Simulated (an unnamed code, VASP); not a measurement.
One calculation of CsCdCl3, two programs

INCAR

```
SYSTEM = CsCdCl3
  PREC = Accurate
  ENCUT = 520
  EDIFF = 1E-6
  ISMEAR = 0
  SIGMA = 0.02
  LREAL = .FALSE.
  LASPH = .TRUE.
  NELM = 60
  ALGO = Normal
  ISIF = 2
  LWAVE = .FALSE.
  LCHARG = .TRUE.
  GGA = CA
  LELF = .TRUE.
  LVHAR = .TRUE.
  NBANDS = 29
```

KPOINTS

```
Automatic mesh
0
G
  6 6 6
  0 0 0
```

POSCAR

```
CsCdCl3
1.0
    5.1121726469      0.0000000000      0.0000000000
    0.0000000000      5.1121726469      0.0000000000
    0.0000000000      0.0000000000      4.9076857411
Cs Cd Cl
1 1 3
Direct
    0.0000000000      0.0000000000      0.0000000000
    0.5000000000      0.5000000000      0.5000000000
    0.0000000000      0.5000000000      0.5000000000
    0.5000000000      0.0000000000      0.5000000000
    0.5000000000      0.5000000000      0.0000000000
```

Input for the unnamed code:

```yaml
crystal:
  lattice:
    - [5.1121726469, 0.0, 0.0]
    - [0.0, 5.1121726469, 0.0]
    - [0.0, 0.0, 4.9076857411]
  atoms:
    - { symbol: Cs, position: [0.0, 0.0, 0.0] }
    - { symbol: Cd, position: [0.5, 0.5, 0.5] }
    - { symbol: Cl, position: [0.0, 0.5, 0.5] }
    - { symbol: Cl, position: [0.5, 0.0, 0.5] }
    - { symbol: Cl, position: [0.5, 0.5, 0.0] }
basis:
  ecutwfc: 420
kpoints:
  mp_grid: { grid: [6, 6, 6] }
  band_path: { path: [VBM, CBM], npoints: 2 }
hamiltonian:
  xc: lda
scf:
  occupations: { method: gaussian, width: 0.02 }
output:
  forces: true
  stress: true
  eigenvalues: true
checkpoint:
  read: start.run
  write: ck
  compress: false
  write_wavefunctions: false
  write_every: 100000
```

Alike in both runs: task single point; functional LDA; k mesh 6 × 6 × 6; occupations gaussian, width 0.02 eV; no spin polarisation.

```csv
,VASP,unnamed code
version,VASP 6.6.1,unnamed code
potentials or method,"VASP PAW LDA potentials, release 64 (Cs_sv, Cd, Cl)","scalar-relativistic, plane waves, PAW"
plane-wave cutoff (eV),520,420
valence electrons in the cell,42,50
```

```csv
,VASP,unnamed code,unnamed code less VASP
gap on the k mesh at the Fermi level (eV),1.58,1.55,-0.030
least direct gap on the mesh (eV),2.53,2.51,-0.022
pressure (GPa),2.4,2.1,-0.34
"traceless stress, the component that is largest in VASP (GPa)",1.89,1.80,-0.091
```

LDA's correlation is that of Perdew and Zunger in VASP and of Perdew and Wang (1992) in the unnamed code. VASP's potentials hold 42 valence electrons a cell and the unnamed code's 50, so a difference there can come from the potentials and not from the codes.

Spin-orbit coupling is off throughout.

Time and hardware:

- unnamed code: 19 s of wall time on 1 thread of an Arm Neoverse V2, started by `dft run input.yaml --threads 1 --pin off --max-ram 2560MiB --backend cpu --events-out ev --progress --plain --runs-dir out`.

Each run was timed once on a shared host, so it is rough. A time includes anything else that the run computed. The unnamed code was a development build. These times show the scale of the cost.
